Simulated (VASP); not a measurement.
# AlNi3 (Pm-3m) in VASP: further runs

The runs below take AlNi3 through single point, relaxation of cell and atoms, with PBE.

All numbers are computed with VASP 6.6.1; they aren't measurements. Logs are shortened: lines on timing, memory, paths and dates and some standing lists are left out, and cuts for length are marked.

**1. The cell of the first run**

Symmetry: Pm-3m, No. 221, cubic system. Conventional cell: a = 3.568 Å, b = 3.568 Å, c = 3.568 Å, α = 90.00°, β = 90.00°, γ = 90.00°. Within 3.3 Å of Al (site symmetry m-3m) lie 12 Ni at 2.52 Å. Ni (site symmetry 4/mmm) has 4 Al at 2.52 Å and 8 Ni at 2.52 Å within 3.3 Å.

**2. Single point, PBE, collinear spin, ferromagnetic start**

INCAR reads:

```
SYSTEM = AlNi3
PREC = Accurate
ENCUT = 520
EDIFF = 1E-6
ISMEAR = 0
SIGMA = 0.1
LREAL = .FALSE.
LASPH = .TRUE.
NELM = 150
ALGO = Fast
ISIF = 2
LWAVE = .FALSE.
LCHARG = .FALSE.
ISPIN = 2
MAGMOM = 0 0.33 0.33 0.33
LORBIT = 11
LMAXMIX = 4
GGA = PE
NBANDS = 28
```

KPOINTS reads:

```
regular mesh
0
G
  6 6 6
  0 0 0
```

POSCAR reads:

```
AlNi3
1.0
    3.5677062618      0.0000000000      0.0000000000
    0.0000000000      3.5677062618      0.0000000000
    0.0000000000      0.0000000000      3.5677062618
Al Ni
1 3
Direct
    0.0000000000      0.0000000000      0.0000000000
    0.0000000000      0.5000000000      0.5000000000
    0.5000000000      0.5000000000      0.0000000000
    0.5000000000      0.0000000000      0.5000000000
```

Potentials or basis: VASP PAW PBE potentials, release 64 (Al, Ni).

Command:

```bash
> cat potpaw_PBE.64/Al/POTCAR potpaw_PBE.64/Ni/POTCAR > POTCAR
> mpirun -np 1 vasp_std > vasp.out
```

OUTCAR:

```text
SYSTEM = AlNi3
   PREC = Accurate
   ENCUT = 520
   EDIFF = 1E-6
   ISMEAR = 0
   LREAL = .FALSE.
   LASPH = .TRUE.
   NELM = 150
   ISIF = 2
   ISPIN = 2
   LORBIT = 11
   GGA = PE

 ion  position               nearest neighbor table
   1  0.000  0.000  0.000-   2 2.52   3 2.52   4 2.52   2 2.52   4 2.52   2 2.52   3 2.52   2 2.52
                             3 2.52   4 2.52   4 2.52   3 2.52
   2  0.000  0.500  0.500-   1 2.52   3 2.52   4 2.52   1 2.52   3 2.52   1 2.52   4 2.52   1 2.52
                             3 2.52   4 2.52   3 2.52   4 2.52
   3  0.500  0.500  0.000-   1 2.52   2 2.52   4 2.52   2 2.52   4 2.52   1 2.52   4 2.52   4 2.52
                             1 2.52   2 2.52   2 2.52   1 2.52
   4  0.500  0.000  0.500-   1 2.52   2 2.52   3 2.52   1 2.52   3 2.52   2 2.52   3 2.52   3 2.52
                             1 2.52   2 2.52   1 2.52   2 2.52

  LATTYP: Found a simple cubic cell.
 ALAT       =     3.5677062618

  Lattice vectors:

 A1 = (   3.5677062618,   0.0000000000,   0.0000000000)
 A2 = (   0.0000000000,   3.5677062618,   0.0000000000)
 A3 = (   0.0000000000,   0.0000000000,   3.5677062618)

Analysis of symmetry for initial positions (statically):
=====================================================================
 Subroutine PRICEL returns:
 Original cell was already a primitive cell.

 Routine SETGRP: Setting up the symmetry group for a
 simple cubic supercell.

 Subroutine GETGRP returns: Found 48 space group operations
 (whereof 48 operations were pure point group operations)
 out of a pool of 48 trial point group operations.

The static configuration has the point symmetry O_h .

Analysis of symmetry for dynamics (positions and initial velocities):
=====================================================================
 Subroutine PRICEL returns:
 Original cell was already a primitive cell.

 Routine SETGRP: Setting up the symmetry group for a
 simple cubic supercell.

 Subroutine GETGRP returns: Found 48 space group operations
 (whereof 48 operations were pure point group operations)
 out of a pool of 48 trial point group operations.

The dynamic configuration has the point symmetry O_h .

Analysis of structural, dynamic, and magnetic symmetry:
=====================================================================
 Subroutine PRICEL returns:
 Original cell was already a primitive cell.

 Routine SETGRP: Setting up the symmetry group for a
 simple cubic supercell.

 Subroutine GETGRP returns: Found 48 space group operations
 (whereof 48 operations were pure point group operations)
 out of a pool of 48 trial point group operations.

The overall configuration has the point symmetry O_h .

 Subroutine INISYM returns: Found 48 space group operations
[... 127 lines left out ...]
 spin polarized calculation
 RMM-DIIS sequential band-by-band and
 Gauss-broadening in eV      SIGMA  =   0.10
  energy-cutoff  :      520.00
  volume of cell :       45.41
 maximum number of plane-waves:      1237
 NGX is ok and might be reduce to    28
   NGX = 13   NGY = 13   NGZ = 13

 number of electron      33.0000021 magnetization       0.7319788

 Free energy of the ion-electron system (eV)
  ---------------------------------------------------
  ext. energy  EPLUGINS =         0.00000000
  ---------------------------------------------------
  free energy    TOTEN  =       -21.90761538 eV

  energy without entropy =      -21.89140027  energy(sigma->0) =      -21.89950783

 E-fermi :   9.4096     XC(G=0): -12.6510

 val. band max:        9.4044891081   @ k =   0.5000   0.5000   0.3333
 cond. band min:       9.4106004553   @ k =   0.3333   0.3333   0.1667
 fundamental gap:      0.0061113472
 Fermi energy:         9.4096399537

 spin component 1

 k-point     1 :       0.0000    0.0000    0.0000
  band No.  band energies     occupation
      1      -0.4896      1.00000
      2       5.1485      1.00000
      3       5.8127      1.00000
      4       5.8127      1.00000
      5       6.1465      1.00000
      6       6.1465      1.00000
[... 609 lines left out ...]
     27      29.1701      0.00000
     28      29.1702      0.00000
 Fermi energy:         9.4096399537

 spin component 2

 k-point     1 :       0.0000    0.0000    0.0000
  band No.  band energies     occupation
      1      -0.5211      1.00000
      2       5.2304      1.00000
      3       5.9657      1.00000
      4       5.9657      1.00000
      5       6.4442      1.00000
      6       6.4442      1.00000
[... 609 lines left out ...]
     27      29.1367      0.00000
     28      29.1368      0.00000

------------------------ aborting loop because EDIFF is reached ----------------------------------------

  FORCE on cell =-STRESS in cart. coord.  units (eV):
  Direction    XX          YY          ZZ          XY          YZ          ZX
  --------------------------------------------------------------------------------------
  -------------------------------------------------------------------------------------
  Total       -0.0458111     -0.0458111     -0.0458111     -0.0000000      0.0000000     -0.0000000
  in kB       -1.6162702     -1.6162702     -1.6162702     -0.0000000      0.0000000     -0.0000000
  external PRESSURE =      -1.6162702 kB  Pullay stress =       0.0000000 kB

 VOLUME and BASIS-vectors are now :
 -----------------------------------------------------------------------------
  energy-cutoff  :      520.00
  volume of cell :       45.41
      direct lattice vectors                 reciprocal lattice vectors
     3.567706262  0.000000000  0.000000000     0.280292134  0.000000000  0.000000000
     0.000000000  3.567706262  0.000000000     0.000000000  0.280292134  0.000000000
     0.000000000  0.000000000  3.567706262     0.000000000  0.000000000  0.280292134

 POSITION                                       TOTAL-FORCE (eV/Angst)
 -----------------------------------------------------------------------------------
      0.00000      0.00000      0.00000         0.000000      0.000000      0.000000
      0.00000      1.78385      1.78385         0.000000      0.000000      0.000000
      1.78385      1.78385      0.00000         0.000000      0.000000      0.000000
      1.78385      0.00000      1.78385         0.000000      0.000000      0.000000
 -----------------------------------------------------------------------------------
    total drift:                                0.000000      0.000000      0.000000

  FREE ENERGIE OF THE ION-ELECTRON SYSTEM (eV)
  ---------------------------------------------------
  free  energy   TOTEN  =       -21.9076153847 eV

  energy  without entropy=      -21.8914002661  energy(sigma->0) =      -21.89950783

 total charge

# of ion       s       p       d       tot
------------------------------------------
    1        0.409   0.390   0.000   0.798
    2        0.491   0.512   8.375   9.378
    3        0.491   0.512   8.375   9.378
    4        0.491   0.512   8.375   9.378
--------------------------------------------------
tot          1.881   1.925  25.126  28.932

 magnetization (x)

# of ion       s       p       d       tot
------------------------------------------
    1       -0.000  -0.009   0.000  -0.010
    2       -0.003  -0.010   0.275   0.262
    3       -0.003  -0.010   0.275   0.262
    4       -0.003  -0.010   0.275   0.262
--------------------------------------------------
tot         -0.010  -0.039   0.825   0.777
```

It took 46 s on 1 thread of Intel Xeon Platinum 8488C (Sapphire Rapids), shared host; peak memory 0.19 GiB.

Results:

```yaml
Free_energy: -21.9076 eV
Pressure: -0.2 GPa
Net_moment: 0.73 μB per cell
Site_moments: Al -0.01; Ni +0.26 μB
Valence_electrons_inside_the_program's_atomic_spheres: Al 0.80; Ni 9.38
```

**3. Relaxation of cell and atoms, PBE, collinear spin, ferromagnetic start**

This run uses another cell than the first one, of 13.07 Å³/atom.

INCAR reads:

```
ALGO = Normal ; EDIFF = 1E-7
EDIFFG = -0.05 ; ENCUT = 600
GGA = PE ; IBRION = 2
ISIF = 3 ; ISMEAR = 0
ISPIN = 2 ; LASPH = T
LCHARG = F ; LMAXMIX = 4
LORBIT = 11 ; LREAL = F
LWAVE = F ; MAGMOM = 0 0.33 0.33 0.33
NELM = 150 ; NSW = 80
PREC = Accurate ; SIGMA = 0.1
```

KPOINTS reads:

```
k-points
0
Gamma
  6 6 6
```

POSCAR reads:

```
AlNi3
1.0
    3.7388253091      0.0000000000      0.0000000000
    0.0000000000      3.7388253091      0.0000000000
    0.0000000000      0.0000000000      3.7388253091
Al Ni
1 3
Direct
    0.0000000000      0.0000000000      0.0000000000
    0.0000000000      0.5000000000      0.5000000000
    0.5000000000      0.5000000000      0.0000000000
    0.5000000000      0.0000000000      0.5000000000
```

Potentials or basis: VASP PAW PBE potentials, release 64 (Al, Ni).

Command:

```bash
> cat potpaw_PBE.64/Al/POTCAR potpaw_PBE.64/Ni/POTCAR > POTCAR
> mpirun -np 1 vasp_std > vasp.out
```

It took 2.3 min on 1 thread of Intel Xeon Platinum 8488C (Sapphire Rapids), shared host; peak memory 0.21 GiB.

Results (log left out):

```
Free energy                                           : -21.9095 eV
Relaxed volume                                        : 11.36 Å³/atom
Relaxed cell                                          : a = 3.568 Å, b = 3.568 Å, c = 3.568 Å, α = 90.00°, β = 90.00°, γ = 90.00°
Space group after relaxing (to 0.1 Å)                 : Pm-3m (No. 221)
Energy gained by relaxing                             : 112.5 meV/atom
Ionic steps                                           : 3
Pressure after relaxing                               : -0.2 GPa
Net moment                                            : -0.73 μB per cell
Site moments                                          : Al +0.01; Ni -0.26 μB
Valence electrons inside the program's atomic spheres : Al 0.80; Ni 9.38
```

The path:
```
step  energy change (eV)  largest force (eV/Å)  pressure (GPa)  volume (Å³)
   1              0.0000                0.0000          -18.29        52.26
   2             -0.2621                0.0000           18.05        41.78
   3             -0.4500                0.0000           -0.17        45.42
```

Final structure:
```
Al Ni
1.0
     3.56797    0.00000    0.00000
     0.00000    3.56797    0.00000
     0.00000    0.00000    3.56797
Al Ni
1 3
Direct
  0.00000 0.00000 0.00000
  0.00000 0.50000 0.50000
  0.50000 0.50000 0.00000
  0.50000 0.00000 0.50000
```

Levels at points of the mesh, in eV from the Fermi level:
Spin up:
```
           k point  band 13  band 14  band 15  band 16  band 17  band 18  band 19  band 20
(0.00, 0.00, 0.00)     0.01     0.35     0.35     0.35     0.84     0.84     0.84     6.61
(0.50, 0.00, 0.00)    -0.90    -0.90    -0.80    -0.32     0.35     5.52     5.52     5.62
(0.50, 0.50, 0.00)    -1.11    -1.06    -0.76    -0.56    -0.43     1.11     1.11     8.10
(0.50, 0.50, 0.50)    -1.13    -0.86    -0.86    -0.16     0.12     0.12     0.12     3.42
```
Spin down:
```csv
k point,band 15,band 16,band 17,band 18,band 19,band 20
"(0.00, 0.00, 0.00)",-0.10,-0.10,0.88,0.88,0.88,6.52
"(0.50, 0.00, 0.00)",-1.03,-0.51,-0.10,5.46,5.46,5.57
"(0.50, 0.50, 0.00)",-0.99,-0.96,-0.57,0.81,0.81,8.09
"(0.50, 0.50, 0.50)",-1.06,-0.27,-0.27,-0.27,-0.14,3.32
```
